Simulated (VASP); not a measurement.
# TmSb2Cl2 (P4/mmm) in VASP: further runs

The runs below take TmSb2Cl2 through single point, with PBE.

All numbers are computed with VASP 6.6.1; they aren't measurements. Logs are shortened: lines on timing, memory, paths and dates and some standing lists are left out, and cuts for length are marked.

## Step 1: The cell of the first run

The structure is tetragonal, space group P4/mmm (No. 123). Conventional cell: a = 4.854 Å, b = 4.854 Å, c = 6.584 Å, α = 90.00°, β = 90.00°, γ = 90.00°. Within 5.0 Å of Tm (site symmetry 4/mmm) lie 8 Cl at 3.78 Å and 8 Sb at 4.09 Å and 4 Tm at 4.85 Å. Sb (site symmetry mmm) has 4 Cl at 2.97 Å and 4 Sb at 3.43 Å within 3.9 Å. Cl (site symmetry 4mm) has 4 Sb at 2.97 Å and 2 Cl at 3.16 to 3.42 Å and 4 Tm at 3.78 Å within 3.9 Å.

The cell was generated, and may not be a known phase.

## Step 2: Single point, PBE

Input file INCAR:

```
SYSTEM = TmSb2Cl2
ALGO = Normal ; EDIFF = 1E-6
ENCUT = 500 ; GGA = PE
GGA_COMPAT = .False. ; ISIF = 2
ISMEAR = 0 ; LASPH = .True.
LCHARG = .False. ; LMAXMIX = 6
LREAL = .False. ; LWAVE = .False.
NBANDS = 24 ; NELM = 200
PREC = Accurate ; SIGMA = 0.1
```

Input file KPOINTS:

```
k-points
0
Gamma
  4 4 4
  0 0 0
```

Input file POSCAR:

```
TmSb2Cl2
1.0
    4.8536531200      0.0000000000      0.0000000000
    0.0000000000      4.8536531200      0.0000000000
    0.0000000000      0.0000000000      6.5838375500
Tm Sb Cl
1 2 2
Direct
    0.0000000000      0.0000000000      0.0000000000
    0.0000000000      0.5000000000      0.5000000000
    0.5000000000      0.0000000000      0.5000000000
    0.5000000000      0.5000000000      0.2399999900
    0.5000000000      0.5000000000      0.7600000100
```

Potentials or basis: VASP PAW PBE potentials, release 64 (Tm_3, Sb, Cl), 4f in core.

Launch:

```bash
$ cat potpaw_PBE.64/Tm_3/POTCAR potpaw_PBE.64/Sb/POTCAR potpaw_PBE.64/Cl/POTCAR > POTCAR
$ mpirun -np 1 vasp_std > vasp.out
```

OUTCAR:

```text
SYSTEM = TmSb2Cl2
   EDIFF = 1E-6
   ENCUT = 500
   GGA = PE
   ISIF = 2
   ISMEAR = 0
   LASPH = .True.
   LREAL = .False.
   NELM = 200
   PREC = Accurate

 ion  position               nearest neighbor table
   1  0.000  0.000  0.000-
   2  0.000  0.500  0.500-   4 2.97   5 2.97   4 2.97   5 2.97   3 3.43   3 3.43   3 3.43   3 3.43

   3  0.500  0.000  0.500-   4 2.97   5 2.97   4 2.97   5 2.97   2 3.43   2 3.43   2 3.43   2 3.43

   4  0.500  0.500  0.240-   2 2.97   3 2.97   3 2.97   2 2.97
   5  0.500  0.500  0.760-   2 2.97   3 2.97   3 2.97   2 2.97

  LATTYP: Found a simple tetragonal cell.
 ALAT       =     4.8536531200
 C/A-ratio  =     1.3564705568

  Lattice vectors:

 A1 = (   4.8536531200,   0.0000000000,   0.0000000000)
 A2 = (   0.0000000000,   4.8536531200,   0.0000000000)
 A3 = (   0.0000000000,   0.0000000000,   6.5838375500)

Analysis of symmetry for initial positions (statically):
=====================================================================
 Subroutine PRICEL returns:
 Original cell was already a primitive cell.

 Routine SETGRP: Setting up the symmetry group for a
 simple tetragonal supercell.

 Subroutine GETGRP returns: Found 16 space group operations
 (whereof 16 operations were pure point group operations)
 out of a pool of 16 trial point group operations.

The static configuration has the point symmetry D_4h.

Analysis of symmetry for dynamics (positions and initial velocities):
=====================================================================
 Subroutine PRICEL returns:
 Original cell was already a primitive cell.

 Routine SETGRP: Setting up the symmetry group for a
 simple tetragonal supercell.

 Subroutine GETGRP returns: Found 16 space group operations
 (whereof 16 operations were pure point group operations)
 out of a pool of 16 trial point group operations.

The dynamic configuration has the point symmetry D_4h.

 Subroutine INISYM returns: Found 16 space group operations
 (whereof 16 operations are pure point group operations),
 and found     1 'primitive' translations

----------------------------------------------------------------------------------------

                                     Primitive cell

  volume of cell :     155.1017

  direct lattice vectors                    reciprocal lattice vectors
     4.853653120  0.000000000  0.000000000     0.206030381  0.000000000  0.000000000
     0.000000000  4.853653120  0.000000000     0.000000000  0.206030381  0.000000000
     0.000000000  0.000000000  6.583837550     0.000000000  0.000000000  0.151887101

  length of vectors
     4.853653120  4.853653120  6.583837550     0.206030381  0.206030381  0.151887101

  position of ions in fractional coordinates (direct lattice)
     0.000000000  0.000000000  0.000000000
     0.000000000  0.500000000  0.500000000
     0.500000000  0.000000000  0.500000000
     0.500000000  0.500000000  0.239999990
     0.500000000  0.500000000  0.760000010

  ion indices of the primitive-cell ions
   primitive index   ion index
                 1           1
                 2           2
                 3           3
                 4           4
                 5           5

----------------------------------------------------------------------------------------

 KPOINTS: k-points

Automatic generation of k-mesh.
 Grid dimensions read from file:
 generate k-points for:    4    4    4

 Generating k-lattice:

  Cartesian coordinates                     Fractional coordinates (reciprocal lattice)
     0.051507595  0.000000000  0.000000000     0.250000000  0.000000000  0.000000000
     0.000000000  0.051507595  0.000000000     0.000000000  0.250000000  0.000000000
     0.000000000  0.000000000  0.037971775     0.000000000  0.000000000  0.250000000

  Length of vectors
     0.051507595  0.051507595  0.037971775

  Shift w.r.t. Gamma in fractional coordinates (k-lattice)
     0.000000000  0.000000000  0.000000000

 Subroutine IBZKPT returns following result:
 ===========================================

 Found     18 irreducible k-points:

 Following reciprocal coordinates:
            Coordinates               Weight
  0.000000  0.000000  0.000000      1.000000
  0.250000  0.000000  0.000000      4.000000
  0.500000  0.000000  0.000000      2.000000
  0.250000  0.250000  0.000000      4.000000
  0.500000  0.250000  0.000000      4.000000
  0.500000  0.500000  0.000000      1.000000
[... 10 lines left out ...]
  0.500000  0.250000  0.500000      4.000000
  0.500000  0.500000  0.500000      1.000000
   k-points           NKPTS =     18   k-points in BZ     NKDIM =     18   number of bands    NBANDS=     24
   number of dos      NEDOS =    301   number of ions     NIONS =      5
   total plane-waves  NPLWV =  62208
   dimension x,y,z NGX =    36 NGY =   36 NGZ =   48
   dimension x,y,z NGXF=    72 NGYF=   72 NGZF=   96
   ions per type =               1   2   2
   NGX,Y,Z   is equivalent  to a cutoff of  12.33, 12.33, 12.12 a.u.
   NGXF,Y,Z  is equivalent  to a cutoff of  24.66, 24.66, 24.24 a.u.
 SYSTEM =  TmSb2Cl2
   PREC   = accura    normal or accurate (medium, high low for compatibility)
   ISTART =      0    job   : 0-new  1-cont  2-samecut
   ICHARG =      2    charge: 1-file 2-atom 10-const
   ISPIN  =      1    spin polarized calculation?
   LNONCOLLINEAR =      F non collinear calculations
   LSORBIT =      F    spin-orbit coupling
   LASPH  =      T    aspherical Exc in radial PAW
   ENCUT  =  500.0 eV  36.75 Ry    6.06 a.u.   8.85  8.85 12.00*2*pi/ulx,y,z
   NELM   =    200;   NELMIN=  2; NELMDL= -5     # of ELM steps
   EDIFF  = 0.1E-05   stopping-criterion for ELM
   LREAL  =      F    real-space projection
   EDIFFG = 0.1E-04   stopping-criterion for IOM
   NSW    =      0    number of steps for IOM
   IBRION =     -1    ionic relax: 0-MD 1-quasi-New 2-CG
   NFREE  =      0    steps in history (QN), initial steepest desc. (CG)
   ISIF   =      2    stress and relaxation
   ISYM   =      2    0-nonsym 1-usesym 2-fastsym
   POTIM  = 0.5000    time-step for ionic-motion
   TEBEG  =    0.0;   TEEND  =   0.0 temperature during run
   PSTRESS=    0.0 pullay stress
   NELECT =      33.0000    total number of electrons
   NUPDOWN=      -1.0000    fix difference up-down
   EMIN   =  10.00;   EMAX   =-10.00  energy-range for DOS
   EFERMI =   0.00;   METHOD = LEGACY
   ISMEAR =     0;   SIGMA  =   0.10  broadening in eV -4-tet -1-fermi 0-gaus
   EFERMI_NEDOS =   21; number of points for ismear=-14 and -15
   IALGO  =     38    algorithm
   IMIX   =      4    mixing-type and parameters
     AMIX     =   0.40;   BMIX     =  1.00
     AMIX_MAG =   1.60;   BMIX_MAG =  1.00
  volume/ion in A,a.u.               =      31.02       209.34
  Fermi-wavevector in a.u.,A,eV,Ry     =   0.977329  1.846883 12.995894  0.955171
  Thomas-Fermi vector in A             =   2.108017
   LORBIT       =      0    0 simple, 1 ext, 2 COOP (PROOUT), +10 PAW based schemes
   GGA     = PE    functional components
   LHFCALC =     F    Hartree Fock is set to
   AEXX    =    0.0000 exact exchange contribution
   IVDW    =     0    specifies the selected vdW correction
   LEPSILON=     F    determine dielectric tensor
   LRPA    =     F    only Hartree local field effects (RPA)
 non-spin polarized calculation
 Gauss-broadening in eV      SIGMA  =   0.10
  energy-cutoff  :      500.00
  volume of cell :      155.10
 maximum number of plane-waves:      3984
 NGX is ok and might be reduce to    36
   NGX = 17   NGY = 17   NGZ = 25

 number of electron      33.0000008 magnetization

 Free energy of the ion-electron system (eV)
  ---------------------------------------------------
  ext. energy  EPLUGINS =         0.00000000
  ---------------------------------------------------
  free energy    TOTEN  =       -15.39156343 eV

  energy without entropy =      -15.36668793  energy(sigma->0) =      -15.37912568

 E-fermi :   4.4980     XC(G=0):  -8.9543

 val. band max:        4.4823293803   @ k =   0.2500   0.2500   0.2500
 cond. band min:       4.5729667067   @ k =   0.5000   0.2500   0.2500
 fundamental gap:      0.0906373264
 Fermi energy:         4.4979654345

 k-point     1 :       0.0000    0.0000    0.0000
  band No.  band energies     occupation
      1     -23.4589      2.00000
      2     -23.4589      2.00000
      3     -23.4020      2.00000
      4     -12.0722      2.00000
      5     -11.4331      2.00000
      6      -5.6670      2.00000
[... 16 lines left out ...]
     23       5.9047      0.00000
     24       6.7236      0.00000

 k-point     2 :       0.2500    0.0000    0.0000
  band No.  band energies     occupation
      1     -23.4614      2.00000
      2     -23.4587      2.00000
      3     -23.4017      2.00000
      4     -12.0279      2.00000
      5     -11.4157      2.00000
      6      -5.5569      2.00000
[... 16 lines left out ...]
     23       6.1719      0.00000
     24       6.3441      0.00000

 k-point     3 :       0.5000    0.0000    0.0000
  band No.  band energies     occupation
      1     -23.4640      2.00000
      2     -23.4585      2.00000
      3     -23.4015      2.00000
      4     -11.9821      2.00000
      5     -11.3980      2.00000
      6      -5.3516      2.00000
[... 16 lines left out ...]
     23       6.4284      0.00000
     24       6.4463      0.00000

 k-point     4 :       0.2500    0.2500    0.0000
  band No.  band energies     occupation
      1     -23.4612      2.00000
      2     -23.4612      2.00000
      3     -23.4015      2.00000
      4     -11.9880      2.00000
      5     -11.3976      2.00000
      6      -5.4404      2.00000
[... 16 lines left out ...]
     23       6.1307      0.00000
     24       6.4419      0.00000

 k-point     5 :       0.5000    0.2500    0.0000
  band No.  band energies     occupation
      1     -23.4637      2.00000
      2     -23.4610      2.00000
      3     -23.4013      2.00000
      4     -11.9469      2.00000
      5     -11.3794      2.00000
      6      -5.2140      2.00000
[... 16 lines left out ...]
     23       6.4082      0.00000
     24       6.8217      0.00000

 k-point     6 :       0.5000    0.5000    0.0000
  band No.  band energies     occupation
      1     -23.4634      2.00000
      2     -23.4634      2.00000
      3     -23.4011      2.00000
      4     -11.9107      2.00000
      5     -11.3605      2.00000
      6      -5.0585      2.00000
[... 16 lines left out ...]
     23       6.9001      0.00000
     24       6.9007      0.00000
[... 217 lines left out ...]
 k-point    15 :       0.5000    0.0000    0.5000
  band No.  band energies     occupation
      1     -23.4640      2.00000
      2     -23.4585      2.00000
      3     -23.4016      2.00000
      4     -11.7575      2.00000
      5     -11.6617      2.00000
      6      -5.2953      2.00000
[... 16 lines left out ...]
     23       6.0631      0.00000
     24       6.3605      0.00000

 k-point    16 :       0.2500    0.2500    0.5000
  band No.  band energies     occupation
      1     -23.4612      2.00000
      2     -23.4612      2.00000
      3     -23.4016      2.00000
      4     -11.7603      2.00000
      5     -11.6648      2.00000
      6      -5.3348      2.00000
[... 16 lines left out ...]
     23       6.0480      0.00000
     24       6.1222      0.00000

 k-point    17 :       0.5000    0.2500    0.5000
  band No.  band energies     occupation
      1     -23.4637      2.00000
      2     -23.4610      2.00000
      3     -23.4014      2.00000
      4     -11.7172      2.00000
      5     -11.6453      2.00000
      6      -5.1767      2.00000
[... 16 lines left out ...]
     23       6.5210      0.00000
     24       6.5475      0.00000

 k-point    18 :       0.5000    0.5000    0.5000
  band No.  band energies     occupation
      1     -23.4634      2.00000
      2     -23.4634      2.00000
      3     -23.4012      2.00000
      4     -11.6757      2.00000
      5     -11.6288      2.00000
      6      -5.0449      2.00000
[... 16 lines left out ...]
     23       6.3325      0.00000
     24       7.2122      0.00000

------------------------ aborting loop because EDIFF is reached ----------------------------------------

  FORCE on cell =-STRESS in cart. coord.  units (eV):
  Direction    XX          YY          ZZ          XY          YZ          ZX
  --------------------------------------------------------------------------------------
  -------------------------------------------------------------------------------------
  Total       -0.9693286     -0.9693286     -4.3876911      0.0000000     -0.0000000      0.0000000
  in kB      -10.0130184    -10.0130184    -45.3241902      0.0000000     -0.0000000      0.0000000
  external PRESSURE =     -21.7834090 kB  Pullay stress =       0.0000000 kB

 VOLUME and BASIS-vectors are now :
 -----------------------------------------------------------------------------
  energy-cutoff  :      500.00
  volume of cell :      155.10
      direct lattice vectors                 reciprocal lattice vectors
     4.853653120  0.000000000  0.000000000     0.206030381  0.000000000  0.000000000
     0.000000000  4.853653120  0.000000000     0.000000000  0.206030381  0.000000000
     0.000000000  0.000000000  6.583837550     0.000000000  0.000000000  0.151887101

 POSITION                                       TOTAL-FORCE (eV/Angst)
 -----------------------------------------------------------------------------------
      0.00000      0.00000      0.00000         0.000000     -0.000000      0.000000
      0.00000      2.42683      3.29192         0.000000     -0.000000      0.000000
      2.42683      0.00000      3.29192         0.000000     -0.000000      0.000000
      2.42683      2.42683      1.58012         0.000000      0.000000     -0.529636
      2.42683      2.42683      5.00372        -0.000000      0.000000      0.529636
 -----------------------------------------------------------------------------------
    total drift:                                0.000000      0.000000     -0.000000

  FREE ENERGIE OF THE ION-ELECTRON SYSTEM (eV)
  ---------------------------------------------------
  free  energy   TOTEN  =       -15.3915634291 eV

  energy  without entropy=      -15.3666879252  energy(sigma->0) =      -15.37912568
```

It took 64 s on 1 thread of Intel Xeon Platinum 8488C (Sapphire Rapids), shared host; peak memory 0.27 GiB.

Results:

* Free energy: -15.3916 eV
* Pressure: -2.2 GPa
* Largest force: 0.530 eV/Å
* Band gap on the k mesh: zero (an odd number of electrons rules out a gap without spin polarisation)

Forces on the atoms (eV/Å):
```
Tm   0.000  0.000  0.000
Sb   0.000  0.000  0.000
Sb   0.000  0.000  0.000
Cl   0.000  0.000 -0.530
Cl   0.000  0.000  0.530
```

Levels at points of the mesh, in eV from the Fermi level:
```tsv
k point	band 15	band 16	band 17	band 18	band 19	band 20
(0.00, 0.00, 0.00)	-1.03	-1.03	-0.63	-0.18	0.24	0.90
(0.50, 0.00, 0.00)	-1.27	-1.03	-0.03	0.25	0.75	0.85
(0.50, 0.50, 0.00)	-0.56	0.59	0.59	0.90	1.73	1.77
(0.00, 0.00, 0.50)	-1.10	-0.86	-0.86	0.78	1.21	1.21
(0.50, 0.00, 0.50)	-1.23	-0.84	-0.33	0.37	0.90	0.95
(0.50, 0.50, 0.50)	-0.74	0.50	1.01	1.01	1.26	1.26
```

Caveat: spin-orbit coupling is left out, which moves the levels of the heavy elements; the 4f electrons are frozen in the core, so they carry no moment and show no levels; an odd number of electrons without spin polarisation forces a metal; a magnetic or distorted state may lie lower; the run has no spin polarisation.

(Continued in part 2 of 2.)

The gap in the log of VASP goes by the Fermi energy; the results here count the filled bands.